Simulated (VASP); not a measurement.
# InSe in VASP: single point with PBEsol+D4

Aim: the single point of InSe with PBEsol+D4.

Program: VASP 6.6.1. These are calculated values, not measurements. Logs are shortened: lines on timing, memory, paths and dates and some standing lists are left out, and cuts for length are marked.

## 1. The cell of the first run

The cell holds a slab with vacuum, 4 atoms: a = 4.031 Å, b = 4.031 Å, c = 26.960 Å, α = 90.00°, β = 90.00°, γ = 120.00°.

## 2. Single point, PBEsol+D4

The input, INCAR:

```
ALGO = Normal ; DIPOL = 0.5 0.5 0.632
EDIFF = 1E-6 ; ENCUT = 400
GGA = PS ; GGA_COMPAT = F
IDIPOL = 3 ; ISIF = 2
ISMEAR = 0 ; IVDW = 13
LASPH = T ; LCHARG = F
LDIPOL = T ; LREAL = F
LWAVE = F ; NBANDS = 27
NELM = 120 ; NELMDL = -8
PREC = Accurate ; SIGMA = 0.04
```

The input, KPOINTS:

```
k-points
0
Gamma
  12 12 1
```

The input, POSCAR:

```
InSe
1.0
    4.0308909519      0.0000000000      0.0000000000
   -2.0154454759      3.4908539642      0.0000000000
    0.0000000000      0.0000000000     26.9600000000
Se In
2 2
Direct
    0.6666666667      0.3333333333      0.5344548081
    0.6666666667      0.3333333333      0.7302414071
    0.0000000000      0.0000000000      0.5810887711
    0.0000000000      0.0000000000      0.6835987213
```

Potentials or basis: VASP PAW PBE potentials, release 64 (Se, In_d).

The run is started by

```
$ cat potpaw_PBE.64/Se/POTCAR potpaw_PBE.64/In_d/POTCAR > POTCAR
$ mpirun -np 1 vasp_std > vasp.out
```

OUTCAR:

```text
EDIFF = 1E-6
   ENCUT = 400
   GGA = PS
   ISIF = 2
   ISMEAR = 0
   IVDW = 13
   LASPH = T
   LREAL = F
   NELM = 120
   NELMDL = -8
   PREC = Accurate

 ion  position               nearest neighbor table
   1  0.667  0.333  0.534-   3 2.65   3 2.65   3 2.65
   2  0.667  0.333  0.730-   4 2.65   4 2.65   4 2.65
   3  0.000  0.000  0.581-   1 2.65   1 2.65   1 2.65   4 2.76
   4  0.000  0.000  0.684-   2 2.65   2 2.65   2 2.65   3 2.76

  LATTYP: Found a hexagonal cell.
 ALAT       =     4.0308909519
 C/A-ratio  =     6.6883476437

  Lattice vectors:

 A1 = (   4.0308909519,   0.0000000000,   0.0000000000)
 A2 = (  -2.0154454759,   3.4908539642,   0.0000000000)
 A3 = (   0.0000000000,   0.0000000000,  26.9600000000)

Analysis of symmetry for initial positions (statically):
=====================================================================
 Subroutine PRICEL returns:
 Original cell was already a primitive cell.

 Routine SETGRP: Setting up the symmetry group for a
 hexagonal supercell.

 Subroutine GETGRP returns: Found 12 space group operations
 (whereof  6 operations were pure point group operations)
 out of a pool of 24 trial point group operations.

The static configuration has the point symmetry C_3v.
 The point group associated with its full space group is D_3h.

Analysis of symmetry for dynamics (positions and initial velocities):
=====================================================================
 Subroutine PRICEL returns:
 Original cell was already a primitive cell.

 Routine SETGRP: Setting up the symmetry group for a
 hexagonal supercell.

 Subroutine GETGRP returns: Found 12 space group operations
 (whereof  6 operations were pure point group operations)
 out of a pool of 24 trial point group operations.

The dynamic configuration has the point symmetry C_3v.
 The point group associated with its full space group is D_3h.

 Subroutine INISYM returns: Found 12 space group operations
 (whereof  6 operations are pure point group operations),
 and found     1 'primitive' translations

----------------------------------------------------------------------------------------

                                     Primitive cell

  volume of cell :     379.3609

  direct lattice vectors                    reciprocal lattice vectors
     4.030890952  0.000000000  0.000000000     0.248084111  0.143231429  0.000000000
    -2.015445476  3.490853964  0.000000000     0.000000000  0.286462857  0.000000000
     0.000000000  0.000000000 26.960000000     0.000000000  0.000000000  0.037091988

  length of vectors
     4.030890952  4.030890952 26.960000000     0.286462857  0.286462857  0.037091988

  position of ions in fractional coordinates (direct lattice)
     0.666666667  0.333333333  0.534454808
     0.666666667  0.333333333  0.730241407
     0.000000000  0.000000000  0.581088771
     0.000000000  0.000000000  0.683598721

  ion indices of the primitive-cell ions
   primitive index   ion index
                 1           1
                 2           2
                 3           3
                 4           4

----------------------------------------------------------------------------------------

 KPOINTS: k-points

Automatic generation of k-mesh.
 Grid dimensions read from file:
 generate k-points for:   12   12    1

 Generating k-lattice:

  Cartesian coordinates                     Fractional coordinates (reciprocal lattice)
     0.020673676  0.011935952  0.000000000     0.083333333  0.000000000  0.000000000
     0.000000000  0.023871905  0.000000000     0.000000000  0.083333333  0.000000000
     0.000000000  0.000000000  0.037091988     0.000000000  0.000000000  1.000000000

  Length of vectors
     0.023871905  0.023871905  0.037091988

  Shift w.r.t. Gamma in fractional coordinates (k-lattice)
     0.000000000  0.000000000  0.000000000

 Subroutine IBZKPT returns following result:
 ===========================================

 Found     19 irreducible k-points:

 Following reciprocal coordinates:
            Coordinates               Weight
  0.000000  0.000000  0.000000      1.000000
  0.083333  0.000000  0.000000      6.000000
  0.166667 -0.000000  0.000000      6.000000
  0.250000 -0.000000  0.000000      6.000000
  0.333333 -0.000000  0.000000      6.000000
  0.416667 -0.000000  0.000000      6.000000
[... 11 lines left out ...]
  0.333333  0.250000  0.000000     12.000000
  0.333333  0.333333  0.000000      2.000000
   k-points           NKPTS =     19   k-points in BZ     NKDIM =     19   number of bands    NBANDS=     27
   number of dos      NEDOS =    301   number of ions     NIONS =      4
   total plane-waves  NPLWV = 141120
   dimension x,y,z NGX =    28 NGY =   28 NGZ =  180
   dimension x,y,z NGXF=    56 NGYF=   56 NGZF=  360
   ions per type =               2   2
   NGX,Y,Z   is equivalent  to a cutoff of  11.55, 11.55, 11.10 a.u.
   NGXF,Y,Z  is equivalent  to a cutoff of  23.10, 23.10, 22.20 a.u.
 SYSTEM =  unknown system
   PREC   = accura    normal or accurate (medium, high low for compatibility)
   ISTART =      0    job   : 0-new  1-cont  2-samecut
   ICHARG =      2    charge: 1-file 2-atom 10-const
   ISPIN  =      1    spin polarized calculation?
   LNONCOLLINEAR =      F non collinear calculations
   LSORBIT =      F    spin-orbit coupling
   LASPH  =      T    aspherical Exc in radial PAW
   ENCUT  =  400.0 eV  29.40 Ry    5.42 a.u.   6.57  6.57 43.96*2*pi/ulx,y,z
   NELM   =    120;   NELMIN=  2; NELMDL= -8     # of ELM steps
   EDIFF  = 0.1E-05   stopping-criterion for ELM
   LREAL  =      F    real-space projection
   EDIFFG = 0.1E-04   stopping-criterion for IOM
   NSW    =      0    number of steps for IOM
   IBRION =     -1    ionic relax: 0-MD 1-quasi-New 2-CG
   NFREE  =      0    steps in history (QN), initial steepest desc. (CG)
   ISIF   =      2    stress and relaxation
   ISYM   =      2    0-nonsym 1-usesym 2-fastsym
   POTIM  = 0.5000    time-step for ionic-motion
   TEBEG  =    0.0;   TEEND  =   0.0 temperature during run
   PSTRESS=    0.0 pullay stress
   NELECT =      38.0000    total number of electrons
   NUPDOWN=      -1.0000    fix difference up-down
   EMIN   =  10.00;   EMAX   =-10.00  energy-range for DOS
   EFERMI =   0.00;   METHOD = LEGACY
   ISMEAR =     0;   SIGMA  =   0.04  broadening in eV -4-tet -1-fermi 0-gaus
   EFERMI_NEDOS =   21; number of points for ismear=-14 and -15
   IALGO  =     38    algorithm
   IMIX   =      4    mixing-type and parameters
     AMIX     =   0.40;   BMIX     =  1.00
     AMIX_MAG =   1.60;   BMIX_MAG =  1.00
  volume/ion in A,a.u.               =      94.84       640.01
  Fermi-wavevector in a.u.,A,eV,Ry     =   0.760300  1.436759  7.864937  0.578057
  Thomas-Fermi vector in A             =   1.859287
   LORBIT       =      0    0 simple, 1 ext, 2 COOP (PROOUT), +10 PAW based schemes
   GGA     = PS    functional components
   LHFCALC =     F    Hartree Fock is set to
   AEXX    =    0.0000 exact exchange contribution
   IVDW    =    13    specifies the selected vdW correction
   LEPSILON=     F    determine dielectric tensor
   LRPA    =     F    only Hartree local field effects (RPA)
 non-spin polarized calculation
 Gauss-broadening in eV      SIGMA  =   0.04
  energy-cutoff  :      400.00
  volume of cell :      379.36
 maximum number of plane-waves:      7011
 NGX is ok and might be reduce to    28
   NGX = 13   NGY = 13   NGZ = 87

 dipolmoment           0.000000      0.000000     -0.000001 electrons x Angstroem

 number of electron      38.0000031 magnetization

 dipolmoment           0.000000      0.000000      0.001408 electrons x Angstroem

 Free energy of the ion-electron system (eV)
  ---------------------------------------------------
  ext. energy  EPLUGINS =         0.00000000
  ---------------------------------------------------
  free energy    TOTEN  =       -15.55281235 eV

  energy without entropy =      -15.55281235  energy(sigma->0) =      -15.55281235

 E-fermi :  -2.9225     XC(G=0):  -3.1580

 val. band max:       -3.0972263835   @ k =   0.0833   0.0833   0.0000
 cond. band min:      -1.6298402990   @ k =   0.0000   0.0000   0.0000
 fundamental gap:      1.4673860845
 Fermi energy:        -2.9224923872

 k-point     1 :       0.0000    0.0000    0.0000
  band No.  band energies     occupation
      1     -17.1572      2.00000
      2     -16.9496      2.00000
      3     -16.9496      2.00000
      4     -16.8562      2.00000
      5     -16.8562      2.00000
      6     -16.8476      2.00000
[... 19 lines left out ...]
     26       3.0324      0.00000
     27       3.0813      0.00000

 k-point     2 :       0.0833    0.0000    0.0000
  band No.  band energies     occupation
      1     -17.1570      2.00000
      2     -16.9761      2.00000
      3     -16.9486      2.00000
      4     -16.8890      2.00000
      5     -16.8515      2.00000
      6     -16.8511      2.00000
[... 19 lines left out ...]
     26       2.8519      0.00000
     27       3.1065      0.00000

 k-point     3 :       0.1667   -0.0000    0.0000
  band No.  band energies     occupation
      1     -17.1603      2.00000
      2     -17.0343      2.00000
      3     -16.9640      2.00000
      4     -16.9469      2.00000
      5     -16.8570      2.00000
      6     -16.8388      2.00000
[... 19 lines left out ...]
     26       2.9042      0.00000
     27       3.3335      0.00000

 k-point     4 :       0.2500   -0.0000    0.0000
  band No.  band energies     occupation
      1     -17.1825      2.00000
      2     -17.0796      2.00000
      3     -17.0433      2.00000
      4     -16.9463      2.00000
      5     -16.8644      2.00000
      6     -16.8211      2.00000
[... 19 lines left out ...]
     26       3.1463      0.00000
     27       3.7116      0.00000
[... 366 lines left out ...]
      4     -16.9630      2.00000
      5     -16.8597      2.00000
      6     -16.8042      2.00000
[... 19 lines left out ...]
     26       4.2443      0.00000
     27       4.4852      0.00000

 k-point    18 :       0.3333    0.2500    0.0000
  band No.  band energies     occupation
      1     -17.2704      2.00000
      2     -17.1685      2.00000
      3     -17.0922      2.00000
      4     -16.9676      2.00000
      5     -16.8562      2.00000
      6     -16.8042      2.00000
[... 19 lines left out ...]
     26       4.5617      0.00000
     27       4.7054      0.00000

 k-point    19 :       0.3333    0.3333    0.0000
  band No.  band energies     occupation
      1     -17.2730      2.00000
      2     -17.1729      2.00000
      3     -17.0918      2.00000
      4     -16.9710      2.00000
      5     -16.8509      2.00000
      6     -16.8088      2.00000
[... 19 lines left out ...]
     26       4.4192      0.00000
     27       4.8704      0.00000

------------------------ aborting loop because EDIFF is reached ----------------------------------------

 vacuum level on the upper side and lower side of the slab       (xc-potential included)        -0.099        -0.116

  DFT-D4 for vdW energy calculation

  Edisp (eV):   -0.52964

  FORCE on cell =-STRESS in cart. coord.  units (eV):
  Direction    XX          YY          ZZ          XY          YZ          ZX
  --------------------------------------------------------------------------------------
  -------------------------------------------------------------------------------------
  Total      -0.93093    -0.93093     0.01732    -0.00000     0.00000     0.00000
  in kB      -3.93163    -3.93163     0.07314    -0.00000     0.00000     0.00000
  external pressure =       -2.60 kB  Pullay stress =        0.00 kB

 VOLUME and BASIS-vectors are now :
 -----------------------------------------------------------------------------
  energy-cutoff  :      400.00
  volume of cell :      379.36
      direct lattice vectors                 reciprocal lattice vectors
     4.030890952  0.000000000  0.000000000     0.248084111  0.143231429  0.000000000
    -2.015445476  3.490853964  0.000000000     0.000000000  0.286462857  0.000000000
     0.000000000  0.000000000 26.960000000     0.000000000  0.000000000  0.037091988

 POSITION                                       TOTAL-FORCE (eV/Angst)
 -----------------------------------------------------------------------------------
      2.01545      1.16362     14.40890         0.000000     -0.000000     -0.021200
      2.01545      1.16362     19.68731         0.000000     -0.000000      0.021200
      0.00000      0.00000     15.66615        -0.000000      0.000000      0.017743
      0.00000      0.00000     18.42982        -0.000000      0.000000     -0.017743
 -----------------------------------------------------------------------------------
    total drift:                               -0.000001      0.000000      0.176149

  FREE ENERGIE OF THE ION-ELECTRON SYSTEM (eV)
  ---------------------------------------------------
  free  energy   TOTEN  =       -16.0824507415 eV

  energy  without entropy=      -16.0824507415  energy(sigma->0) =      -16.08245074

 vacuum level on the upper side and lower side of the slab         2.737         2.719
```

It took 5.3 min on 1 thread of Intel Xeon 8481C, shared host; peak memory 0.44 GiB.

Results:

* Free energy: -16.0825 eV
* Largest force: 0.021 eV/Å
* Band gap on the k mesh: 1.47 eV (least direct gap 1.55 eV)
* Dispersion energy per atom: -0.132 eV

Forces in eV/Å, atoms in the order of the input:
```
Se   0.000  0.000 -0.021
Se   0.000  0.000  0.021
In   0.000  0.000  0.018
In   0.000  0.000 -0.018
```

Caveat: the PAW data sets were made with another functional, which shifts forces and pressure a little; spin-orbit coupling is left out, which moves the levels of the heavy elements.
